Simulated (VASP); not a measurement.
Here is a VASP 6.6.1 calculation.

The input INCAR:

```
SYSTEM = C
PREC     = Accurate       ! precision mode
ENCUT    = 520            ! plane-wave cutoff, eV
EDIFF    = 1E-6           ! SCF threshold, eV
ISMEAR   = 0              ! smearing method
SIGMA    = 0.03           ! smearing width, eV
LREAL    = .FALSE.        ! projectors in reciprocal space
LASPH    = .TRUE.         ! aspherical terms in the spheres
NELM     = 60             ! most SCF steps
ALGO     = Normal         ! electronic algorithm
ISIF     = 2              ! what is computed and relaxed
LWAVE    = .FALSE.        ! write WAVECAR
LCHARG   = .FALSE.        ! write CHGCAR
GGA      = PE             ! functional
IVDW     = 12             ! dispersion correction
NBANDS   = 16             ! bands
```

Contents of KPOINTS:

```
regular mesh
0
G
  18 18 18
  0 0 0
```

The input POSCAR:

```
C
1.0
    1.2509260163      0.7222224722      7.0386793458
   -1.2509260163      0.7222224722      7.0386793458
    0.0000000000     -1.4444449445      7.0386793458
C
4
Direct
    0.0811523517      0.0811523517      0.0811523517
    0.9188476483      0.9188476483      0.9188476483
    0.2521616043      0.2521616043      0.2521616043
    0.7478383957      0.7478383957      0.7478383957
```

Potentials or basis: VASP PAW PBE potentials, release 64 (C).

The run is started by

```bash
$ cat potpaw_PBE.64/C/POTCAR > POTCAR
$ mpirun -np 1 vasp_std > vasp.out
```

Task: Predict the dispersion energy per atom.

Result: -0.146 eV.

Task: Estimate the pressure.

Result: -11.2 GPa.

Stress tensor (GPa, compression positive):
```
-16.63   0.00   0.00
  0.00 -16.63   0.00
  0.00   0.00  -0.41
```

Caveat: the cell differs from its parent crystal (strain +0.015 along x and y, +0.015 along z); the stress differs along the axes, from -17 to -0 GPa.

Time and hardware: the PBE+D3(BJ) single point behind this (4 atoms in its input) took 24 min of wall time on one MPI rank of Intel Xeon Platinum 8488C (Sapphire Rapids). The host was shared, so the time is rough.
